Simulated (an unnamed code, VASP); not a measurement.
**Two plane-wave programs on Ba**

```
CELL_PARAMETERS angstrom
4.37668 0.00000 0.00000
-2.18834 3.79032 0.00000
0.00000 0.00000 7.18019
ATOMIC_POSITIONS crystal
Ba 0.33333 0.66667 0.25000
Ba 0.66667 0.33333 0.75000
```

Alike in both runs: task single point; functional revPBE; k mesh 9 × 9 × 5; occupations fermi-dirac, width 0.1 eV; no spin polarisation.

|  | VASP | unnamed code |
| --- | --- | --- |
| version | VASP 6.6.1 | unnamed code |
| potentials or method | VASP PAW PBE potentials, release 64 (Ba_sv) | plane waves (420 eV) with PAW, scalar-relativistic |
| plane-wave cutoff (eV) | 520 | 420 |
| valence electrons in the cell | 20 | 20 |

|  | VASP | unnamed code | unnamed code less VASP |
| --- | --- | --- | --- |
| pressure (GPa) | 1.2 | 1.2 | -0.07 |

VASP's potentials were made for PBE, not for revPBE.

Neither program's run includes spin-orbit coupling.
